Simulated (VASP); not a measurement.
Input of a VASP 6.6.1 run:

The input INCAR:

```
SYSTEM = CoO
ALGO = Normal ; EDIFF = 1E-7
EDIFFG = -0.001 ; ENCUT = 600
GGA = PE ; GGA_COMPAT = .False.
IBRION = 2 ; ISIF = 3
ISMEAR = 0 ; ISPIN = 2
LASPH = .True. ; LCHARG = .False.
LDAU = .True. ; LDAUJ = 0 0
LDAUL = 2 -1 ; LDAUPRINT = 1
LDAUTYPE = 2 ; LDAUU = 3.3 0
LMAXMIX = 4 ; LORBIT = 11
LREAL = .False. ; LWAVE = .False.
MAGMOM = 2.79 0.28 ; NELM = 200
NELMIN = 4 ; NSW = 80
PREC = Accurate ; SIGMA = 0.2
```

File KPOINTS:

```
k-points
0
Gamma
  16 16 16
  0 0 0
```

The input POSCAR:

```
CoO
1.0
    0.0000000000      2.1356021795      2.1356021795
    2.1356021795      0.0000000000      2.1356021795
    2.1356021795      2.1356021795      0.0000000000
Co O
1 1
Direct
    0.0000000000      0.0000000000      0.0000000000
    0.5000000000      0.5000000000      0.5000000000
```

Potentials or basis: VASP PAW PBE potentials, release 64 (Co, O).

Command:

```sh
$ cat potpaw_PBE.64/Co/POTCAR potpaw_PBE.64/O/POTCAR > POTCAR
$ mpirun -np 1 vasp_std > vasp.out
```

(1) What does it give for the relaxed volume?

(2) What does it give for the band gap on the k mesh?

(3) Estimate the net moment.

Results:

(1) 9.58 Å³/atom.

(2) zero (filled and empty bands overlap).

(3) 2.99 μB per cell.

Caveat: a cell with one magnetic atom can't hold antiferromagnetic order, which such compounds often take.

Run time: the PBE+U cell relaxation behind this (2 atoms in its input) took 3.6 min on one MPI rank of virtual AMD Turin. The host was shared with other jobs.
